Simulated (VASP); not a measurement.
Crystal: Ta.

```
CELL_PARAMETERS angstrom
-1.67671 1.67671 1.67671
1.67671 -1.67671 1.67671
1.67671 1.67671 -1.67671
ATOMIC_POSITIONS crystal
Ta 0.00000 0.00000 0.00000
```

Base run:

| Quantity | Value |
| --- | --- |
| Program | VASP 6.6.1 |
| Functional | PBEsol |
| Potentials or basis | VASP PAW PBE potentials, release 64 (Ta_pv) |
| Cutoff | 500 eV |
| k mesh | 14 × 14 × 14 |
| Occupations | fermi-dirac, width 0.05 eV |
| Spin | no spin polarisation |

Its results: band gap on the k mesh zero (an odd number of electrons rules out a gap without spin polarisation); pressure -12.1 GPa.

Task: The run is repeated on the same cell with these changes: functional from PBEsol to r2SCAN; cutoff from 500 eV to 440 eV; further incar settings from ALGO = Normal; EDIFF = 1e-06; NBANDS = 12 to ALGO = Normal; EDIFF = 1e-08; NBANDS = 12. What comes out?

Result: Band gap on the k mesh zero (an odd number of electrons rules out a gap without spin polarisation); pressure -8.0 GPa.

Caveats: the cell stands under tension; the PAW data sets were made with another functional, which shifts forces and pressure a little; spin-orbit coupling is left out, which moves the levels of the heavy elements.

Of two timed runs behind this, the shorter needed 15 s of wall time and the longer 83 s, on one MPI rank of Intel Xeon (Emerald Rapids) or Intel Xeon 8481C. For example: PBEsol single point, 15 s. Launch command: `mpirun -np 1 vasp_std > vasp.out`. The hosts were shared with other jobs, which can slow a run.
